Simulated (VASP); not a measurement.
Input of a VASP 6.6.1 run:

The input INCAR:

```
SYSTEM = PaSb
ALGO     = Normal         ! electronic algorithm
EDIFF    = 1E-6           ! SCF threshold, eV
ENCUT    = 520            ! plane-wave cutoff, eV
GGA      = PE             ! functional
ISIF     = 2              ! what is computed and relaxed
ISMEAR   = 0              ! smearing method
ISPIN    = 2              ! spin polarisation
LASPH    = .True.         ! aspherical terms in the spheres
LCHARG   = .False.        ! write CHGCAR
LDAU     = .True.         ! DFT+U
LDAUJ    = 0 0          
LDAUL    = 3 -1           ! shell
LDAUPRINT= 1            
LDAUTYPE = 2            
LDAUU    = 3 0            ! U, eV
LMAXMIX  = 6              ! l up to which the mixer works
LORBIT   = 11             ! projections on sites
LREAL    = .False.        ! projectors in reciprocal space
LWAVE    = .False.        ! write WAVECAR
MAGMOM   = 2 0            ! initial moments
NBANDS   = 20             ! bands
NELM     = 150            ! most SCF steps
PREC     = Accurate       ! precision mode
SIGMA    = 0.05           ! smearing width, eV
```

File KPOINTS:

```
k-points
0
Gamma
  8 8 8
  0 0 0
```

Contents of POSCAR:

```
PaSb
1.0
    3.8665384008      0.0000000000      0.0000000000
    0.0000000000      3.8665384008      0.0000000000
    0.0000000000      0.0000000000      3.8665384008
Pa Sb
1 1
Direct
    0.0000000000      0.0000000000      0.0000000000
    0.5000000000      0.5000000000      0.5000000000
```

Potentials or basis: VASP PAW PBE potentials, release 64 (Pa, Sb).

Command:

```bash
$ cat potpaw_PBE.64/Pa/POTCAR potpaw_PBE.64/Sb/POTCAR > POTCAR
$ mpirun -np 1 vasp_std > vasp.out
```

**Question.** What does it give for the net moment?

**Answer.** 0.41 μB per cell.

**Question.** Estimate the site moments.

**Answer.** Pa +0.37; Sb -0.03 μB.

**Question.** Predict the pressure.

**Answer.** -9.3 GPa.

Eigenvalues of the final occupation matrices:
| site | spin | trace | eigenvalues |
| --- | --- | --- | --- |
| site 1 f | 1 | 0.61 | 0.02 0.02 0.02 0.13 0.13 0.13 0.17 |
| site 1 f | 2 | 0.30 | 0.02 0.02 0.02 0.04 0.04 0.04 0.13 |

Caveat: the cell stands under tension; a moment this small can come from the mesh or the smearing; spin-orbit coupling is left out, which moves the levels of the heavy elements; the U is typed as a test and isn't derived for this compound.

Cost: the PBE+U single point behind this (2 atoms in its input) took 47 s (wall time) on one MPI rank of Intel Xeon 6975P-C (Granite Rapids). The host was shared with other jobs.
